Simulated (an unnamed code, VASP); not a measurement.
**Al8HRu8: VASP beside the unnamed code**

```
Al Ru H
1.0
     6.00688    0.00000    0.00000
     0.00000    6.00688    0.00000
     0.00000    0.00000    6.00688
Al Ru H
8 8 1
Direct
  0.00687 0.99565 0.97031
  0.00687 0.99564 0.53011
  0.00246 0.50091 0.99971
  0.00246 0.50093 0.50073
  0.50179 0.00026 0.99957
  0.50178 0.00025 0.50086
  0.50050 0.50222 0.00740
  0.50051 0.50221 0.49301
  0.24673 0.24468 0.25022
  0.25690 0.25513 0.75021
  0.24844 0.75437 0.25021
  0.25903 0.74360 0.75021
  0.75002 0.25275 0.25022
  0.74786 0.25489 0.75021
  0.75805 0.75610 0.25021
  0.74762 0.74570 0.75021
  0.94635 0.05625 0.25027
```

Alike in both runs: task single point; functional r2SCAN; k mesh 3 × 3 × 3; occupations methfessel-paxton of order 1, width 0.1 eV; no spin polarisation.

```csv
,VASP,unnamed code
version,VASP 6.6.1,unnamed code
potentials or method,"VASP PAW PBE potentials, release 64 (Al, Ru_pv, H)",plane-wave PAW DFT
plane-wave cutoff (eV),440,500
valence electrons in the cell,137,153
```

VASP gave:

```
rms of the force components (eV/Å) : 0.017
```

Q: Estimate the unnamed code's values.

A: rms of the force components (eV/Å): 0.023.

VASP's potentials were made for PBE, not for r2SCAN. VASP's potentials hold 137 valence electrons a cell and the unnamed code's 153, so a difference there can come from the potentials and not from the codes.

Run times:

|  | VASP | unnamed code |
| --- | --- | --- |
| wall time | not given | 12 s |
| run on | 1 core | 4 threads |
| processor | virtual AMD Turin | Intel Xeon Platinum 8488C (Sapphire Rapids) |
| launch command | `mpirun -np 1 vasp_std > vasp.out` | `dft run input.yaml --threads 4 --pin off --max-ram 9420MiB --backend cpu --events-out ev --progress --plain --runs-dir out` |

Each run was timed once on a shared host, so it is rough. A run may also have computed things that aren't shown. The unnamed code was a development build. These times show the scale of the cost.
